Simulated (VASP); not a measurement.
# CmSi2 (I4/mmm) in VASP: notebook, part 2 of 2

VASP 6.6.1. Earlier steps stand in the parts before.

## 3. Single point, PBE, collinear spin (20.00 Å³/atom)

This run uses another cell than the first one, of 20.00 Å³/atom.

Input file INCAR:

```
SYSTEM = CmSi2
PREC = Accurate ; ENCUT = 500
EDIFF = 1E-6 ; ISMEAR = 0
SIGMA = 0.05 ; LREAL = .FALSE.
LASPH = .TRUE. ; NELM = 200
ALGO = Normal ; ISIF = 2
LWAVE = .FALSE. ; LCHARG = .FALSE.
ISPIN = 2 ; MAGMOM = 7.52 0 0
LORBIT = 11 ; LMAXMIX = 6
GGA = PE ; NBANDS = 24
GGA_COMPAT = .FALSE.
```

Input file KPOINTS:

```
regular mesh
0
G
  8 8 8
  0 0 0
```

Input file POSCAR:

```
CmSi2
1.0
   -1.7150090984      1.7150090984      5.1007059787
    1.7150090984     -1.7150090984      5.1007059787
    1.7150090984      1.7150090984     -5.1007059787
Cm Si
1 2
Direct
    0.0000000000      0.0000000000      0.0000000000
    0.2947821499      0.2947821499      0.0000000000
    0.7052178501      0.7052178501      0.0000000000
```

Potentials or basis: VASP PAW PBE potentials, release 64 (Cm, Si).

Launch:

```console
> cat potpaw_PBE.64/Cm/POTCAR potpaw_PBE.64/Si/POTCAR > POTCAR
> mpirun -np 1 vasp_std > vasp.out
```

It took 11 min on 1 thread of AMD EPYC 9R45 (Zen 5), shared host; peak memory 0.39 GiB.

Results (log left out):

```yaml
Free_energy: -29.3607 eV
Pressure: -2.8 GPa
Largest_force: 0.013 eV/Å
Net_moment: 7.29 μB per cell
Site_moments: Cm +6.89; Si -0.03 μB
Valence_electrons_inside_the_program's_atomic_spheres: Cm 16.25; Si 1.60
```

Forces in eV/Å, atoms in the order of the input:
```
Cm   0.000  0.000  0.000
Si   0.000  0.000  0.013
Si   0.000  0.000 -0.013
```

Levels at points of the mesh, in eV from the Fermi level:
Spin up:
| k point | band 14 | band 15 | band 16 | band 17 | band 18 | band 19 | band 20 | band 21 |
| --- | --- | --- | --- | --- | --- | --- | --- | --- |
| (0.00, 0.00, 0.00) | -2.63 | -1.26 | -1.26 | -1.03 | 1.79 | 3.24 | 4.36 | 5.61 |
| (0.50, 0.00, 0.00) | -2.56 | -1.80 | -1.15 | 0.81 | 2.30 | 2.90 | 3.61 | 4.36 |
| (0.50, 0.50, 0.00) | -2.57 | -2.45 | -2.42 | -1.28 | 1.20 | 1.87 | 2.76 | 3.10 |
| (0.50, 0.50, 0.50) | -1.38 | -1.31 | -0.28 | -0.28 | 1.74 | 2.09 | 2.50 | 2.50 |
Spin down:
```csv
k point,band 6,band 7,band 8,band 9,band 10,band 11,band 12,band 13
"(0.00, 0.00, 0.00)",-3.98,-3.27,-1.13,-1.13,0.39,0.51,0.90,0.95
"(0.50, 0.00, 0.00)",-8.11,-3.24,-1.97,0.30,0.63,0.63,0.71,0.98
"(0.50, 0.50, 0.00)",-5.91,-5.33,-4.79,-2.64,-0.54,-0.32,0.70,1.00
"(0.50, 0.50, 0.50)",-6.65,-0.85,-0.85,-0.69,-0.06,0.33,0.76,0.99
```

Caveat: the magnetic or orbital state may not be the lowest; spin-orbit coupling is left out, which moves the levels of the heavy elements.

## 4. Single point, PBE, collinear spin (21.06 Å³/atom)

This run uses another cell than the first one, of 21.06 Å³/atom.

Input file INCAR:

```
PREC = Accurate ; ENCUT = 500
EDIFF = 1E-6 ; ISMEAR = 0
SIGMA = 0.05 ; LREAL = False
LASPH = True ; NELM = 200
ALGO = Normal ; ISIF = 2
LWAVE = False ; LCHARG = False
ISPIN = 2 ; MAGMOM = 7.55 0 0
LORBIT = 11 ; LMAXMIX = 6
GGA = PE ; NBANDS = 24
GGA_COMPAT = False
```

Input file KPOINTS:

```
regular mesh
0
Gamma
  8 8 8
```

Input file POSCAR:

```
CmSi2
1.0
   -1.7458371227      1.7458371227      5.1812207223
    1.7458371227     -1.7458371227      5.1812207223
    1.7458371227      1.7458371227     -5.1812207223
Cm Si
1 2
Direct
    0.0000000000      0.0000000000      0.0000000000
    0.2935150658      0.2935150658      0.0000000000
    0.7064849342      0.7064849342      0.0000000000
```

Potentials or basis: VASP PAW PBE potentials, release 64 (Cm, Si).

Launch:

```console
> cat potpaw_PBE.64/Cm/POTCAR potpaw_PBE.64/Si/POTCAR > POTCAR
> mpirun -np 1 vasp_std > vasp.out
```

OUTCAR:

```text
PREC = Accurate
   ENCUT = 500
   EDIFF = 1E-6
   ISMEAR = 0
   LREAL = False
   LASPH = True
   NELM = 200
   ISIF = 2
   ISPIN = 2
   LORBIT = 11
   GGA = PE

 ion  position               nearest neighbor table
   1  0.000  0.000  0.000-   2 3.04   3 3.04   3 3.27   2 3.27   3 3.27   3 3.27   3 3.27   2 3.27
                             2 3.27   2 3.27
   2  0.294  0.294  0.000-   3 2.63   3 2.63   3 2.63   3 2.63   1 3.04   1 3.27   1 3.27   1 3.27
                             1 3.27
   3  0.706  0.706  0.000-   2 2.63   2 2.63   2 2.63   2 2.63   1 3.04   1 3.27   1 3.27   1 3.27
                             1 3.27
[... 1527 lines left out ...]
      direct lattice vectors                 reciprocal lattice vectors
    -1.745837123  1.745837123  5.181220722     0.000000000  0.286395560  0.096502355
     1.745837123 -1.745837123  5.181220722     0.286395560  0.000000000  0.096502355
     1.745837123  1.745837123 -5.181220722     0.286395560  0.286395560  0.000000000

 POSITION                                       TOTAL-FORCE (eV/Angst)
 -----------------------------------------------------------------------------------
      0.00000      0.00000      0.00000         0.000000      0.000000      0.000000
      0.00000      0.00000      3.04153         0.000000      0.000000      0.012389
      0.00000      0.00000      7.32091        -0.000000     -0.000000     -0.012389
 -----------------------------------------------------------------------------------
    total drift:                               -0.000000      0.000000     -0.000000

  FREE ENERGIE OF THE ION-ELECTRON SYSTEM (eV)
  ---------------------------------------------------
  free  energy   TOTEN  =       -29.2733705205 eV

  energy  without entropy=      -29.2716431390  energy(sigma->0) =      -29.27250683

 total charge

# of ion       s       p       d       f       tot
--------------------------------------------------
    1        2.173   6.227   0.809   6.980  16.188
    2        0.791   0.789   0.000   0.000   1.580
    3        0.791   0.789   0.000   0.000   1.580
--------------------------------------------------
tot          3.754   7.805   0.809   6.980  19.347

 magnetization (x)

# of ion       s       p       d       f       tot
--------------------------------------------------
    1        0.044  -0.078   0.326   6.616   6.907
    2       -0.006  -0.024   0.000   0.000  -0.029
    3       -0.006  -0.024   0.000   0.000  -0.029
--------------------------------------------------
tot          0.032  -0.125   0.326   6.616   6.848
```

OSZICAR:

```text
N       E                     dE             d eps       ncg     rms          rms(c)
DAV:   1     0.158092303715E+03    0.15809E+03   -0.10583E+04  5688   0.121E+03
DAV:   2    -0.730045415705E+01   -0.16539E+03   -0.15389E+03  6472   0.259E+02
DAV:   3    -0.341871801395E+02   -0.26887E+02   -0.26539E+02  7120   0.941E+01
[... 30 lines left out ...]
DAV:  34    -0.292733765846E+02   -0.81215E-05   -0.10938E-04  7656   0.119E-01    0.309E-02
DAV:  35    -0.292733693898E+02    0.71948E-05   -0.48214E-05  7272   0.927E-02    0.339E-02
DAV:  36    -0.292733683751E+02    0.10147E-05   -0.18319E-06  5456   0.112E-02    0.269E-02
DAV:  37    -0.292733703063E+02   -0.19312E-05   -0.26938E-06  5424   0.209E-02    0.132E-02
DAV:  38    -0.292733705205E+02   -0.21422E-06   -0.24065E-07  2968   0.518E-03
   1 F= -.29273371E+02 E0= -.29272507E+02  d E =-.172738E-02  mag=     7.3278
```

stdout:

```text
POSCAR found type information on POSCAR CmSi
 POSCAR found :  2 types and       3 ions
 scaLAPACK will be used
 LDA part: xc-table for (Slater+PW92), standard interpolation
 POSCAR, INCAR and KPOINTS ok, starting setup
 FFT: planning ... GRIDC
 FFT: planning ... GRID_SOFT
 FFT: planning ... GRID
 WAVECAR not read
 entering main loop
```

It took 11 min on 1 thread of AMD EPYC 9R45 (Zen 5), shared host; peak memory 0.39 GiB.

Results:

```
Free energy                                           : -29.2734 eV
Pressure                                              : -5.9 GPa
Largest force                                         : 0.012 eV/Å
Net moment                                            : 7.33 μB per cell
Site moments                                          : Cm +6.91; Si -0.03 μB
Valence electrons inside the program's atomic spheres : Cm 16.19; Si 1.58
```

Forces on the atoms (eV/Å):
```
Cm   0.000  0.000  0.000
Si   0.000  0.000  0.012
Si   0.000  0.000 -0.012
```

Stress tensor (GPa, compression positive):
```
-5.86  0.00  0.00
 0.00 -5.86  0.00
 0.00  0.00 -5.95
```

Levels at points of the mesh, in eV from the Fermi level:
Spin up:
| k point | band 15 | band 16 | band 17 | band 18 | band 19 | band 20 |
| --- | --- | --- | --- | --- | --- | --- |
| (0.00, 0.00, 0.00) | -1.24 | -1.24 | -0.93 | 1.41 | 3.29 | 4.11 |
| (0.50, 0.00, 0.00) | -1.83 | -1.09 | 0.79 | 2.15 | 2.82 | 3.47 |
| (0.50, 0.50, 0.00) | -2.55 | -2.53 | -1.10 | 1.09 | 1.79 | 2.55 |
| (0.50, 0.50, 0.50) | -1.18 | -0.36 | -0.36 | 1.30 | 2.02 | 2.46 |
Spin down:
```
           k point  band 5  band 6  band 7  band 8  band 9  band 10  band 11  band 12  band 13  band 14
(0.00, 0.00, 0.00)  -11.39   -3.97   -3.09   -1.12   -1.12     0.30     0.54     0.91     0.91     1.00
(0.50, 0.00, 0.00)   -8.52   -8.00   -3.07   -1.93    0.34     0.61     0.63     0.69     0.93     1.11
(0.50, 0.50, 0.00)   -6.57   -5.93   -5.10   -4.62   -2.47    -0.35    -0.29     0.70     0.94     0.99
(0.50, 0.50, 0.50)  -10.55   -6.42   -0.87   -0.87   -0.72    -0.01     0.46     0.75     0.94     0.94
```

Caveat: the magnetic or orbital state may not be the lowest; the cell stands under tension; spin-orbit coupling is left out, which moves the levels of the heavy elements.

## 5. Single point, PBE, collinear spin

This run uses another cell than the first one, of 22.16 Å³/atom.

Input file INCAR:

```
  PREC = Accurate
  ENCUT = 500
  EDIFF = 1E-6
  ISMEAR = 0
  SIGMA = 0.05
  LREAL = False
  LASPH = True
  NELM = 200
  ALGO = Normal
  ISIF = 2
  LWAVE = False
  LCHARG = False
  ISPIN = 2
  MAGMOM = 7 0 0
  LORBIT = 11
  LMAXMIX = 6
  GGA = PE
  NBANDS = 24
  GGA_COMPAT = False
```

Input file KPOINTS:

```
Automatic mesh
0
Gamma
  8 8 8
```

Input file POSCAR:

```
CmSi2
1.0
   -1.8937758320      1.8937758320      4.6350966737
    1.8937758320     -1.8937758320      4.6350966737
    1.8937758320      1.8937758320     -4.6350966737
Cm Si
1 2
Direct
    0.0000000000      0.0000000000      0.0000000000
    0.3353000000      0.3353000000      0.0000000000
    0.6647000000      0.6647000000      0.0000000000
```

Launch:

```console
> cat potpaw_PBE.64/Cm/POTCAR potpaw_PBE.64/Si/POTCAR > POTCAR
> mpirun -np 1 vasp_std > vasp.out
```

Run time: 14 min. Hardware: 1 thread of AMD EPYC 9R45 (Zen 5), shared host; peak memory 0.39 GiB.

Results (log left out):

| Item | Value |
| --- | --- |
| Free energy | -24.5588 eV |
| Pressure | -8.6 GPa |
| Largest force | 0.551 eV/Å |
| Net moment | 0.32 μB per cell |
| Site moments | Cm +0.25; Si -0.00 μB |
| Valence electrons inside the program's atomic spheres | Cm 16.31; Si 1.55 |

Forces in eV/Å, atoms in the order of the input:
```
Cm   0.000  0.000  0.000
Si   0.000  0.000 -0.551
Si   0.000  0.000  0.551
```

Stress tensor (GPa, compression positive):
```
 -7.44   0.00   0.00
  0.00  -7.44   0.00
  0.00   0.00 -10.82
```

Levels at points of the mesh, in eV from the Fermi level:
Spin up:
| k point | band 11 | band 12 | band 13 | band 14 | band 15 | band 16 |
| --- | --- | --- | --- | --- | --- | --- |
| (0.00, 0.00, 0.00) | -0.71 | -0.71 | -0.06 | 0.14 | 0.15 | 0.34 |
| (0.50, 0.00, 0.00) | -0.70 | -0.65 | -0.30 | 0.15 | 0.40 | 0.59 |
| (0.50, 0.50, 0.00) | -0.88 | -0.86 | -0.42 | -0.24 | 0.48 | 0.62 |
| (0.50, 0.50, 0.50) | -0.35 | -0.27 | 0.31 | 0.37 | 0.37 | 0.80 |
Spin down:
| k point | band 11 | band 12 | band 13 | band 14 | band 15 | band 16 |
| --- | --- | --- | --- | --- | --- | --- |
| (0.00, 0.00, 0.00) | -0.71 | -0.71 | 0.33 | 0.46 | 0.46 | 0.52 |
| (0.50, 0.00, 0.00) | -0.48 | -0.30 | -0.11 | 0.07 | 0.31 | 0.41 |
| (0.50, 0.50, 0.00) | -0.69 | -0.56 | -0.38 | -0.03 | 0.41 | 0.43 |
| (0.50, 0.50, 0.50) | -0.54 | -0.44 | -0.18 | -0.04 | 0.55 | 1.47 |

Caveat: the magnetic or orbital state may not be the lowest; the cell stands under tension; a moment this small can come from the mesh or the smearing; spin-orbit coupling is left out, which moves the levels of the heavy elements.

## 6. Overview

| cell | gap on the mesh (eV) | pressure (GPa) | moment (μB) | largest force (eV/Å) |
| --- | --- | --- | --- | --- |
| a = 5.603 Å, angles 144.8, 144.8, 50.6°, 3 atoms, atomic positions A | none | -0.5 | 7.29 | 0.01 |
| a = 5.648 Å, angles 144.6, 144.6, 50.9°, 3 atoms, atomic positions B | none | -2.8 | 7.29 | 0.01 |
| a = 5.739 Å, angles 144.6, 144.6, 51.0°, 3 atoms, atomic positions C | none | -5.9 | 7.33 | 0.01 |
| a = 5.353 Å, angles 138.6, 138.6, 60.0°, 3 atoms, atomic positions D | none | -8.6 | 0.32 | 0.55 |

Alike in all rows: task single point; level PBE; potentials or basis VASP PAW PBE potentials, release 64 (Cm, Si); spin collinear; k mesh 8 × 8 × 8; cutoff (eV) 500; smearing gaussian 0.05 eV.

Caveats: the magnetic or orbital state may not be the lowest; spin-orbit coupling is left out, which moves the levels of the heavy elements; the cell stands under tension (at least some runs); a moment this small can come from the mesh or the smearing (at least some runs).

Absolute energies hang on the potentials; compare differences alone.
